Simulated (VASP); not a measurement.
# BaMgVO3 (Cm) in VASP: single point with PBE

Aim: the single point of BaMgVO3 with PBE.

Everything below comes from runs of VASP 6.6.1. Logs are shortened: lines on timing, memory, paths and dates and some standing lists are left out, and cuts for length are marked.

## 1. The cell of the first run

Symmetry: Cm, No. 8, monoclinic system. Conventional cell: a = 5.699 Å, b = 5.669 Å, c = 5.668 Å, α = 90.00°, β = 112.27°, γ = 90.00°. Ba (site symmetry m) has 12 O at 2.67 to 3.51 Å and 5 V at 3.17 to 3.77 Å and 5 Mg at 3.22 to 3.71 Å within 3.8 Å. Mg (site symmetry m) has 5 O at 1.97 to 2.13 Å within 2.6 Å. Within 2.7 Å of V (site symmetry m) lie 5 O at 2.07 to 2.13 Å. Within 3.6 Å of O (site symmetry 1) lie 2 V at 2.07 to 2.13 Å and 2 Mg at 2.08 to 2.13 Å and 8 O at 2.73 to 3.59 Å and 4 Ba at 3.09 to 3.51 Å. O (site symmetry m) has 1 Mg at 1.97 Å and 1 V at 2.13 Å and 1 Ba at 2.67 Å within 2.7 Å.

## 2. Single point, PBE

INCAR

```
SYSTEM = BaMgVO3
  ALGO = Normal
  EDIFF = 1E-7
  ENCUT = 520
  GGA = PE
  ISIF = 2
  ISMEAR = 0
  LASPH = .True.
  LCHARG = .True.
  LELF = .True.
  LREAL = .False.
  LVHAR = .True.
  LWAVE = .False.
  NBANDS = 30
  NELM = 100
  PREC = Accurate
  SIGMA = 0.01
```

KPOINTS

```
k-points
0
Gamma
  10 10 8
  0 0 0
```

POSCAR

```
BaMgVO3
1.0
    2.8494084233     -2.8347155880      0.0000000000
    2.8494084233      2.8347155880      0.0000000000
   -2.1474970243      0.0000000000      5.2449154201
Ba Mg V O
1 1 1 3
Direct
    0.8779043000      0.8779043000      0.0480078700
    0.1893630000      0.1893630000      0.6550739800
    0.5832049500      0.5832049500      0.4225561000
    0.1202528600      0.6389360400      0.5384356300
    0.6389360400      0.1202528600      0.5384356300
    0.3403388500      0.3403388500      0.0308237900
```

Potentials or basis: VASP PAW PBE potentials, release 64 (Ba_sv, Mg, V_sv, O).

Command:

```sh
cat potpaw_PBE.64/Ba_sv/POTCAR potpaw_PBE.64/Mg/POTCAR potpaw_PBE.64/V_sv/POTCAR potpaw_PBE.64/O/POTCAR > POTCAR
mpirun -np 1 vasp_std > vasp.out
```

OUTCAR:

```text
SYSTEM = BaMgVO3
   EDIFF = 1E-7
   ENCUT = 520
   GGA = PE
   ISIF = 2
   ISMEAR = 0
   LASPH = .True.
   LREAL = .False.
   NELM = 100
   PREC = Accurate

 ion  position               nearest neighbor table
   1  0.878  0.878  0.048-   6 2.67   6 2.84   6 2.84   6 3.03   4 3.09   5 3.09   3 3.17   5 3.20
                             4 3.20   2 3.22   3 3.30   2 3.33   3 3.47   3 3.47   2 3.51   2 3.51
   2  0.189  0.189  0.655-   6 1.97   5 2.08   4 2.08   4 2.13   5 2.13   3 3.00   3 3.09   3 3.09
                             3 3.20   1 3.22   1 3.33   1 3.51   1 3.51   1 3.71
   3  0.583  0.583  0.423-   4 2.07   5 2.07   6 2.13   5 2.13   4 2.13   2 3.00   2 3.09   2 3.09
                             1 3.17   2 3.20   1 3.30   1 3.47   1 3.47   1 3.77
   4  0.120  0.639  0.538-   3 2.07   2 2.08   3 2.13   2 2.13   1 3.09   1 3.20
   5  0.639  0.120  0.538-   3 2.07   2 2.08   3 2.13   2 2.13   1 3.09   1 3.20
   6  0.340  0.340  0.031-   2 1.97   3 2.13   1 2.67   1 2.84   1 2.84   1 3.03

  LATTYP: Found a base centered monoclinic cell.
 ALAT       =     5.6988168466
 B/A-ratio  =     0.9948435489
 C/A-ratio  =     0.9945097067
 COS(beta)  =    -0.3789124236

  Lattice vectors:

 A1 = (   2.8494084233,  -2.8347155880,   0.0000000000)
 A2 = (   2.8494084233,   2.8347155880,   0.0000000000)
 A3 = (  -2.1474970243,   0.0000000000,   5.2449154201)

Analysis of symmetry for initial positions (statically):
=====================================================================
 Subroutine PRICEL returns:
 Original cell was already a primitive cell.

 Routine SETGRP: Setting up the symmetry group for a
 base centered monoclinic supercell.

 Subroutine GETGRP returns: Found  2 space group operations
 (whereof  2 operations were pure point group operations)
 out of a pool of  4 trial point group operations.

The static configuration has the point symmetry C_1h.

Analysis of symmetry for dynamics (positions and initial velocities):
=====================================================================
 Subroutine PRICEL returns:
 Original cell was already a primitive cell.

 Routine SETGRP: Setting up the symmetry group for a
 base centered monoclinic supercell.

 Subroutine GETGRP returns: Found  2 space group operations
 (whereof  2 operations were pure point group operations)
 out of a pool of  4 trial point group operations.

The dynamic configuration has the point symmetry C_1h.

 Subroutine INISYM returns: Found  2 space group operations
 (whereof  2 operations are pure point group operations),
 and found     1 'primitive' translations

----------------------------------------------------------------------------------------

                                     Primitive cell

  volume of cell :      84.7291

  direct lattice vectors                    reciprocal lattice vectors
     2.849408423 -2.834715588  0.000000000     0.175475020 -0.176384538  0.071847123
     2.849408423  2.834715588  0.000000000     0.175475020  0.176384538  0.071847123
    -2.147497024  0.000000000  5.244915420     0.000000000  0.000000000  0.190660844

  length of vectors
     4.019296061  4.019296061  5.667528671     0.258969104  0.258969104  0.190660844

  position of ions in fractional coordinates (direct lattice)
     0.877904300  0.877904300  0.048007870
     0.189363000  0.189363000  0.655073980
     0.583204950  0.583204950  0.422556100
     0.120252860  0.638936040  0.538435630
     0.638936040  0.120252860  0.538435630
     0.340338850  0.340338850  0.030823790

  ion indices of the primitive-cell ions
   primitive index   ion index
                 1           1
                 2           2
                 3           3
                 4           4
                 5           5
                 6           6

----------------------------------------------------------------------------------------

 KPOINTS: k-points

Automatic generation of k-mesh.
 Grid dimensions read from file:
 generate k-points for:   10   10    8

 Generating k-lattice:

  Cartesian coordinates                     Fractional coordinates (reciprocal lattice)
     0.017547502 -0.017638454  0.007184712     0.100000000  0.000000000  0.000000000
     0.017547502  0.017638454  0.007184712     0.000000000  0.100000000  0.000000000
     0.000000000  0.000000000  0.023832605     0.000000000  0.000000000  0.125000000

  Length of vectors
     0.025896910  0.025896910  0.023832605

  Shift w.r.t. Gamma in fractional coordinates (k-lattice)
     0.000000000  0.000000000  0.000000000

 Subroutine IBZKPT returns following result:
 ===========================================

 Found    227 irreducible k-points:

 Following reciprocal coordinates:
            Coordinates               Weight
  0.000000  0.000000  0.000000      1.000000
  0.100000 -0.000000  0.000000      4.000000
  0.200000 -0.000000  0.000000      4.000000
  0.300000  0.000000  0.000000      4.000000
  0.400000 -0.000000  0.000000      4.000000
  0.500000 -0.000000  0.000000      2.000000
[... 16 lines left out ...]
  0.300000  0.300000 -0.000000      2.000000
  0.400000  0.300000  0.000000      4.000000
 [... further k-points ...]
   k-points           NKPTS =    227   k-points in BZ     NKDIM =    227   number of bands    NBANDS=     30
   number of dos      NEDOS =    301   number of ions     NIONS =      6
   total plane-waves  NPLWV =  37800
   dimension x,y,z NGX =    30 NGY =   30 NGZ =   42
   dimension x,y,z NGXF=    60 NGYF=   60 NGZF=   84
   ions per type =               1   1   1   3
   NGX,Y,Z   is equivalent  to a cutoff of  12.41, 12.41, 12.32 a.u.
   NGXF,Y,Z  is equivalent  to a cutoff of  24.82, 24.82, 24.64 a.u.
 SYSTEM =  BaMgVO3
   PREC   = accura    normal or accurate (medium, high low for compatibility)
   ISTART =      0    job   : 0-new  1-cont  2-samecut
   ICHARG =      2    charge: 1-file 2-atom 10-const
   ISPIN  =      1    spin polarized calculation?
   LNONCOLLINEAR =      F non collinear calculations
   LSORBIT =      F    spin-orbit coupling
   LASPH  =      T    aspherical Exc in radial PAW
   ENCUT  =  520.0 eV  38.22 Ry    6.18 a.u.   7.47  7.47 10.54*2*pi/ulx,y,z
   NELM   =    100;   NELMIN=  2; NELMDL= -5     # of ELM steps
   EDIFF  = 0.1E-06   stopping-criterion for ELM
   LREAL  =      F    real-space projection
   EDIFFG = 0.1E-05   stopping-criterion for IOM
   NSW    =      0    number of steps for IOM
   IBRION =     -1    ionic relax: 0-MD 1-quasi-New 2-CG
   NFREE  =      0    steps in history (QN), initial steepest desc. (CG)
   ISIF   =      2    stress and relaxation
   ISYM   =      2    0-nonsym 1-usesym 2-fastsym
   POTIM  = 0.5000    time-step for ionic-motion
   TEBEG  =    0.0;   TEEND  =   0.0 temperature during run
   PSTRESS=    0.0 pullay stress
   NELECT =      43.0000    total number of electrons
   NUPDOWN=      -1.0000    fix difference up-down
   EMIN   =  10.00;   EMAX   =-10.00  energy-range for DOS
   EFERMI =   0.00;   METHOD = LEGACY
   ISMEAR =     0;   SIGMA  =   0.01  broadening in eV -4-tet -1-fermi 0-gaus
   EFERMI_NEDOS =   21; number of points for ismear=-14 and -15
   IALGO  =     38    algorithm
   IMIX   =      4    mixing-type and parameters
     AMIX     =   0.40;   BMIX     =  1.00
     AMIX_MAG =   1.60;   BMIX_MAG =  1.00
  volume/ion in A,a.u.               =      14.12        95.30
  Fermi-wavevector in a.u.,A,eV,Ry     =   1.305830  2.467662 23.200558  1.705193
  Thomas-Fermi vector in A             =   2.436673
   LORBIT       =      0    0 simple, 1 ext, 2 COOP (PROOUT), +10 PAW based schemes
   GGA     = PE    functional components
   LHFCALC =     F    Hartree Fock is set to
   AEXX    =    0.0000 exact exchange contribution
   IVDW    =     0    specifies the selected vdW correction
   LEPSILON=     F    determine dielectric tensor
   LRPA    =     F    only Hartree local field effects (RPA)
 non-spin polarized calculation
 Gauss-broadening in eV      SIGMA  =   0.01
  energy-cutoff  :      520.00
  volume of cell :       84.73
 maximum number of plane-waves:      2313
 NGX is ok and might be reduce to    30

 number of electron      42.9999992 magnetization

 Free energy of the ion-electron system (eV)
  ---------------------------------------------------
  ext. energy  EPLUGINS =         0.00000000
  ---------------------------------------------------
  free energy    TOTEN  =       -39.13612165 eV

  energy without entropy =      -39.13568370  energy(sigma->0) =      -39.13590268

 E-fermi :   6.2419     XC(G=0): -10.5738

 val. band max:        6.2407139236   @ k =  -0.3000   0.1000   0.1250
 cond. band min:       6.2432447663   @ k =   0.5000  -0.0000   0.0000
 fundamental gap:      0.0025308426
 Fermi energy:         6.2419363986

 k-point     1 :       0.0000    0.0000    0.0000
  band No.  band energies     occupation
      1     -58.7215      2.00000
      2     -32.7567      2.00000
      3     -32.6352      2.00000
      4     -32.4311      2.00000
      5     -22.5127      2.00000
      6     -14.0370      2.00000
[... 22 lines left out ...]
     29      10.0640      0.00000
     30      10.2357      0.00000

 k-point     2 :       0.1000   -0.0000    0.0000
  band No.  band energies     occupation
      1     -58.7214      2.00000
      2     -32.7573      2.00000
      3     -32.6360      2.00000
      4     -32.4312      2.00000
      5     -22.5058      2.00000
      6     -14.0094      2.00000
[... 22 lines left out ...]
     29       9.9732      0.00000
     30      10.2115      0.00000

 k-point     3 :       0.2000   -0.0000    0.0000
  band No.  band energies     occupation
      1     -58.7213      2.00000
      2     -32.7589      2.00000
      3     -32.6382      2.00000
      4     -32.4316      2.00000
      5     -22.4876      2.00000
      6     -13.9310      2.00000
[... 22 lines left out ...]
     29       9.7651      0.00000
     30      10.2253      0.00000

 k-point     4 :       0.3000    0.0000    0.0000
  band No.  band energies     occupation
      1     -58.7212      2.00000
      2     -32.7610      2.00000
      3     -32.6409      2.00000
      4     -32.4321      2.00000
      5     -22.4649      2.00000
      6     -13.8137      2.00000
[... 22 lines left out ...]
     29      10.0080      0.00000
     30      10.3083      0.00000

 k-point     5 :       0.4000   -0.0000    0.0000
  band No.  band energies     occupation
      1     -58.7211      2.00000
      2     -32.7627      2.00000
      3     -32.6430      2.00000
      4     -32.4325      2.00000
      5     -22.4463      2.00000
      6     -13.6763      2.00000
[... 22 lines left out ...]
     29      10.3726      0.00000
     30      10.7565      0.00000
[... 526 lines left out ...]
     29       9.7783      0.00000
     30      10.1743      0.00000

 k-point    22 :      -0.2000    0.2000    0.0000
  band No.  band energies     occupation
      1     -58.7212      2.00000
      2     -32.7609      2.00000
      3     -32.6415      2.00000
      4     -32.4322      2.00000
      5     -22.4647      2.00000
      6     -13.8302      2.00000
[... 22 lines left out ...]
     29       9.6223      0.00000
     30      10.1706      0.00000

 k-point    23 :       0.3000    0.3000   -0.0000
  band No.  band energies     occupation
      1     -58.7210      2.00000
      2     -32.7648      2.00000
      3     -32.6468      2.00000
      4     -32.4333      2.00000
      5     -22.4239      2.00000
      6     -13.6208      2.00000
[... 22 lines left out ...]
     29       9.7818      0.00000
     30      10.1604      0.00000

 k-point    24 :       0.4000    0.3000    0.0000
  band No.  band energies     occupation
      1     -58.7209      2.00000
      2     -32.7663      2.00000
      3     -32.6490      2.00000
      4     -32.4336      2.00000
      5     -22.4083      2.00000
      6     -13.5115      2.00000
[... 22 lines left out ...]
     29       9.8234      0.00000
     30      10.6456      0.00000

 [... further k-points ...]
[... 5 lines left out ...]
  --------------------------------------------------------------------------------------
  -------------------------------------------------------------------------------------
  Total       -3.0033054     -3.3479696     -0.0545842      0.0000000      0.0000000     -1.4234460
  in kB      -56.7907235    -63.3081196     -1.0321551      0.0000000      0.0000000    -26.9165193
  external PRESSURE =     -40.3769994 kB  Pullay stress =       0.0000000 kB

 VOLUME and BASIS-vectors are now :
 -----------------------------------------------------------------------------
  energy-cutoff  :      520.00
  volume of cell :       84.73
      direct lattice vectors                 reciprocal lattice vectors
     2.849408423 -2.834715588  0.000000000     0.175475020 -0.176384538  0.071847123
     2.849408423  2.834715588  0.000000000     0.175475020  0.176384538  0.071847123
    -2.147497024  0.000000000  5.244915420     0.000000000  0.000000000  0.190660844

 POSITION                                       TOTAL-FORCE (eV/Angst)
 -----------------------------------------------------------------------------------
      4.89992      0.00000      0.25180        -0.144609      0.000000     -0.117378
     -0.32762      0.00000      3.43581         0.041091      0.000000      0.073652
      2.41614      0.00000      2.21627        -0.140013      0.000000      0.239779
      1.00695      1.47032      2.82405        -0.061089      0.337341     -0.519193
      1.00695     -1.47032      2.82405        -0.061089     -0.337341     -0.519193
      1.87333      0.00000      0.16167         0.365708      0.000000      0.842332
 -----------------------------------------------------------------------------------
    total drift:                               -0.001008     -0.000000     -0.000297

  FREE ENERGIE OF THE ION-ELECTRON SYSTEM (eV)
  ---------------------------------------------------
  free  energy   TOTEN  =       -39.1361216513 eV

  energy  without entropy=      -39.1356837035  energy(sigma->0) =      -39.13590268
```

Wall time 13 min (1 thread of Intel Xeon 8481C, shared host); peak memory 0.66 GiB.

Results:

- Free energy: -39.1361 eV
- Pressure: -4.0 GPa
- Largest force: 0.918 eV/Å
- Band gap on the k mesh: zero (an odd number of electrons rules out a gap without spin polarisation)

Forces in eV/Å, atoms in the order of the input:
```
Ba  -0.145  0.000 -0.117
Mg   0.041  0.000  0.074
V   -0.140  0.000  0.240
O   -0.061  0.337 -0.519
O   -0.061 -0.337 -0.519
O    0.366  0.000  0.842
```

Levels at points of the mesh, in eV from the Fermi level:
```csv
k point,band 20,band 21,band 22,band 23,band 24,band 25
"(0.00, 0.00, 0.00)",-3.93,-0.64,-0.09,0.06,0.47,1.35
"(0.50, 0.00, 0.00)",-4.21,0.00,0.22,0.33,0.58,1.61
"(0.50, 0.50, 0.00)",-3.65,-0.26,-0.08,0.12,0.58,1.52
"(0.00, 0.00, 0.50)",-3.94,-0.62,-0.31,0.00,0.91,0.91
"(0.50, 0.00, 0.50)",-4.62,0.15,0.17,0.30,0.67,1.54
"(0.50, 0.50, 0.50)",-3.61,-0.35,-0.22,0.17,0.54,1.66
```

Caveat: the stress differs along the axes, from -6 to -0 GPa; spin-orbit coupling is left out, which moves the levels of the heavy elements; an odd number of electrons without spin polarisation forces a metal; a magnetic or distorted state may lie lower; the run has no spin polarisation; semilocal functionals often make such compounds metallic where correlation or magnetic order opens a gap, which also shifts bond lengths. With open d or f shells a metallic result of PBE can be an artefact of self-interaction; +U or a hybrid may open a gap.
